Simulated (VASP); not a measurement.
Crystal: LiRe2.

```xyz
3
Lattice="4.5673 0.0000 0.0000 -2.2837 3.9554 0.0000 0.0000 0.0000 2.4491" Properties=species:S:1:pos:R:3 pbc="T T T"
Li    0.0000    0.0000    0.0000
Re    0.0000    2.6369    1.2246
Re    2.2837    1.3185    1.2246
```

| Quantity | Value |
| --- | --- |
| Program | VASP 6.6.1 |
| Task | relaxation of cell and atoms |
| Functional | PBE |
| Potentials or basis | VASP PAW PBE potentials, release 64 (Li_sv, Re) |
| Cutoff | 600 eV |
| k mesh | 12 × 12 × 18 |
| Occupations | gaussian, width 0.1 eV |
| Spin | no spin polarisation |

At the start: pressure 0.9 GPa; volume 14.75 Å³/atom.

Q: How do energy, volume and symmetry change on relaxing?

A: Over 5 steps the energy falls by 2.5 meV/atom and the volume is 14.78 Å³/atom (+0.2 %); space group P6/mmm (No. 191, to 0.1 Å) before and after.

Step by step:
| step | energy change (eV) | largest force (eV/Å) | pressure (GPa) | volume (Å³) |
| --- | --- | --- | --- | --- |
| 1 | 0.0000 | 0.0000 | 0.91 | 44.24 |
| 2 | -0.0005 | 0.0000 | -2.28 | 44.78 |
| 3 | -0.0069 | 0.0000 | -0.76 | 44.51 |
| 4 | -0.0069 | 0.0000 | 0.79 | 44.15 |
| 5 | -0.0074 | 0.0000 | -0.01 | 44.33 |

Final structure:
```
Li Re
1.0
     4.54817    0.00000    0.00000
    -2.27408    3.93883    0.00000
     0.00000    0.00000    2.47436
Li Re
1 2
Cartesian
  0.0000 0.0000 0.0000
  0.0000 2.6259 1.2372
  2.2741 1.3129 1.2372
```

Caveat: the cutoff is under 1.25 times the usual one of these potentials, so pressure, stress and relaxed cells hold a basis-set (Pulay) error.

Cost: the PBE cell relaxation behind this (3 atoms in its input) needed 13 min (wall time) on one MPI rank of Intel Xeon 8481C. Launch command: `mpirun -np 1 vasp_std > vasp.out`. The host was shared with other jobs.
